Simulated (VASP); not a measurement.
Runs of VASP 6.6.1 on KCl. The structure is that of space group Pm-3m (No. 221), or close to it. The cells are those of the table. 

| cell | gap on the mesh (eV) | pressure (GPa) |
| --- | --- | --- |
| a = 3.861 Å, 2 atoms | (a) | -0.3 |
| a = 3.835 Å, 2 atoms | 4.81 | 0.0 |
| a = 3.810 Å, 2 atoms | 4.89 | 0.4 |
| a = 3.784 Å, 2 atoms | 4.98 | (b) |
| a = 3.821 Å, 2 atoms | 4.86 | 0.2 |
| a = 3.679 Å, 2 atoms | 5.39 | 3.2 |
| a = 3.886 Å, 2 atoms | 4.65 | -0.7 |

Alike in all rows: task single point; level PBE; potentials or basis VASP PAW PBE potentials, release 64 (K_sv, Cl); no spin polarisation; k mesh 10 × 10 × 10; cutoff (eV) 520; smearing gaussian 0.05 eV.

**Question.** Fill in the values left out.

**Answer.** (a) 4.73; (b) 0.9.

Caveats: the cell stands under pressure (at least some runs).

A k mesh can miss the band edges.

Cost: 7 timed runs behind this (PBE single point; inputs of 2 atoms) took 19 to 24 s of wall time each (median 22 s), on one MPI rank of AMD EPYC 9R45 (Zen 5). Launch command: `mpirun -np 1 vasp_std > vasp.out`. The hosts were shared with other jobs.
